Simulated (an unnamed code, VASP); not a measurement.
# SbC2: VASP beside the unnamed code

```
CELL_PARAMETERS angstrom
5.34575 0.00000 0.00000
0.00000 5.34575 0.00000
0.00000 0.00000 3.22779
ATOMIC_POSITIONS crystal
Sb 0.00000 0.00000 0.00000
Sb 0.50000 0.50000 0.00000
C 0.08545 0.41455 0.00000
C 0.41455 0.91455 0.00000
C 0.91455 0.58545 0.00000
C 0.58545 0.08545 0.00000
```

Alike in both runs: functional PBE; k mesh 8 × 8 × 12; occupations gaussian, width 0.1 eV; no spin polarisation.

The unnamed code relaxed the structure, and its values are those at the end. VASP's run is a single point on that final structure, the one shown.

```csv
,VASP,unnamed code
version,VASP 6.6.1,unnamed code
potentials or method,"VASP PAW PBE potentials, release 64 (Sb, C)","scalar-relativistic, plane waves, PAW"
plane-wave cutoff (eV),520,420
valence electrons in the cell,26,46
```

```csv
,VASP,unnamed code,unnamed code less VASP
gap on the k mesh at the Fermi level (eV),none,none,-
pressure (GPa),0.3,0.0,-0.25
rms of the force components (eV/Å),0.028,0.003,-0.0248
```

A gap of «none» marks a metal or a gap that the smearing closes. The functional is the same, so the differences come from potentials, cutoffs and numerics. VASP's potentials hold 26 valence electrons a cell and the unnamed code's 46, so a difference there can come from the potentials and not from the codes.

Spin-orbit coupling is off throughout.

Time and hardware:

- unnamed code: 38 s of wall time on 1 thread of an Intel Xeon 6975P-C (Granite Rapids), started by `dft run input.yaml --threads 1 --pin off --max-ram 2560MiB --backend cpu --events-out ev --progress --plain --runs-dir out`.

Each time is that of a single run on a shared host, so it is rough. The unnamed code's time covers its whole relaxation, of 4 steps. The unnamed code was a development build. These times show the scale of the cost.
